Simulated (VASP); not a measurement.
A run of VASP 6.6.1:

Contents of INCAR:

```
SYSTEM = Ba7Ti8O24
ALGO = Normal ; EDIFF = 1E-6
ENCUT = 520 ; GGA = PE
GGA_COMPAT = .FALSE. ; ISIF = 2
ISMEAR = 0 ; IVDW = 12
KPAR = 2 ; LASPH = .TRUE.
LCHARG = .TRUE. ; LREAL = Auto
LVHAR = .TRUE. ; LWAVE = .FALSE.
NBANDS = 180 ; NCORE = 2
NELM = 120 ; PREC = Accurate
SIGMA = 0.05
```

The input KPOINTS:

```
k-points
0
G
  2 2 2
  0 0 0
```

POSCAR

```
Ba7Ti8O24
1.0
    8.0708400000      0.0000000000      0.0000000000
    0.0000000000      8.0708400000      0.0000000000
    0.0000000000      0.0000000000      8.0708400000
Ba Ti O
7 8 24
Direct
   -0.0001040784     -0.0014101382     -0.0080218416
    0.1547981375      0.0127021475      0.4899527187
   -0.0160884121      0.5069910939     -0.0009608665
   -0.0007166540      0.5124393496      0.5012952803
    0.5061159681      0.0074826164     -0.0022883616
    0.5232794852      0.4986370688      0.0010892299
    0.5078384654      0.4991662578      0.4948675726
    0.2555871508      0.2746465052      0.2269144228
    0.2622945071      0.2802300628      0.7528842103
    0.2666213182      0.7478744468      0.2234284164
    0.2753974803      0.7491527524      0.7513382746
    0.7683251062      0.2439130252      0.2746377081
    0.7652985315      0.2501037067      0.7481378642
    0.7592362133      0.7754595556      0.2528889186
    0.7550346680      0.7742673625      0.7262669065
    0.2376261950      0.2570260345      0.0012822705
    0.0004370053      0.2378694163      0.2603260627
    0.2500954052     -0.0206559664      0.2070982698
    0.2482561914      0.2966282320      0.5183072642
   -0.0033148966      0.2455382587      0.7492910279
    0.2539082673     -0.0212023779      0.7771315006
    0.2474607352      0.7265052956      0.0002391325
   -0.0093482215      0.7492897889      0.2530565592
    0.2380342071      0.4994449153      0.2430848586
    0.2553781267      0.7245233458      0.5187173826
   -0.0171267179      0.7462485937      0.7540865635
    0.2436284203      0.5019878972      0.7741414772
    0.7513740825      0.2427529229     -0.0084685113
    0.4787258823      0.2482906364      0.2501372843
    0.7451421413     -0.0003756734      0.2442245169
    0.7477564913      0.2461267972      0.5004050384
    0.4876845533      0.2552159379      0.7585597038
    0.7439684097     -0.0020629823      0.7507263185
    0.7452657964      0.7501605781      0.0130655545
    0.4934903926      0.7381495606      0.2453783002
    0.7496834282      0.4772412785      0.2527116137
    0.7437302685      0.7449648364      0.4989910592
    0.5028446853      0.7369234181      0.7614840587
    0.7476809105      0.4855803113      0.7454806439
```

Potentials or basis: VASP PAW PBE potentials, release 64 (Ba_sv, Ti_sv, O).

Run with:

```bash
$ cat potpaw_PBE.64/Ba_sv/POTCAR potpaw_PBE.64/Ti_sv/POTCAR potpaw_PBE.64/O/POTCAR > POTCAR
$ mpirun -np 4 vasp_std > vasp.out
```

Hardware: 4 MPI ranks on Intel(R) Xeon(R) 6975P-C (Granite Rapids), with other jobs on the host.

Task: Estimate the wall time of this run.

Result: It took 4 min on 4 MPI ranks on Intel(R) Xeon(R) 6975P-C (Granite Rapids) (shared host), peak memory 0.5 GiB a rank. Counts: scf iterations 22, k points 8.
